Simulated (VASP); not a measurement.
Set up this calculation in VASP 6.6.1, as the native input.

```
Task                   : single point
Functional             : PBE
Potentials or basis    : VASP PAW PBE potentials, release 64 (Mg, Cd, O)
Cutoff                 : 600 eV
k mesh                 : 3 × 3 × 3
Occupations            : gaussian, width 0.15 eV
Spin                   : no spin polarisation
Dipole correction      : no
Further INCAR settings : ALGO = Normal; EDIFF = 1e-06; NBANDS = 31
```

The structure of MgCd2O3 lies in POSCAR:

```
MgCd2O3
1.0
    2.8788880833      1.6621268099      2.8081970106
   -2.8788880833      1.6621268099      2.8081970106
    0.0000000000     -3.3242536197      2.8081970106
Mg Cd O
1 2 3
Direct
    0.0000000000      0.0000000000      0.0000000000
    0.3378916546      0.3378916546      0.3378916546
    0.6621083454      0.6621083454      0.6621083454
    0.5000000000      0.0000000000      0.0000000000
    0.0000000000      0.5000000000      0.0000000000
    0.0000000000      0.0000000000      0.5000000000
```

The cell was generated, and may not be a known phase.

The input as run:

INCAR

```
SYSTEM = MgCd2O3
PREC = Accurate
ENCUT = 600
EDIFF = 1E-6
ISMEAR = 0
SIGMA = 0.15
LREAL = .FALSE.
LASPH = .TRUE.
NELM = 120
ALGO = Normal
ISIF = 2
LWAVE = .FALSE.
LCHARG = .TRUE.
GGA = PE
LELF = .TRUE.
LVHAR = .TRUE.
NBANDS = 31
GGA_COMPAT = .FALSE.
```

KPOINTS

```
Automatic mesh
0
G
  3 3 3
  0 0 0
```

Potentials or basis: VASP PAW PBE potentials, release 64 (Mg, Cd, O).

Launch:

```sh
$ cat potpaw_PBE.64/Mg/POTCAR potpaw_PBE.64/Cd/POTCAR potpaw_PBE.64/O/POTCAR > POTCAR
$ mpirun -np 1 vasp_std > vasp.out
```

Results of the run:

```yaml
Pressure: 0.7 GPa
Largest_force: 0.094 eV/Å
Band_gap_on_the_k_mesh: zero (bands 22 and 23 overlap by 0.30 eV)
```

Caveat: the k points lie up to 0.49 Å⁻¹ apart; semilocal functionals underestimate gaps, and a narrow one can read as zero.

Wall time 53 s on 1 thread of Intel Xeon 8481C, with other jobs on the host, peak memory 0.21 GiB.
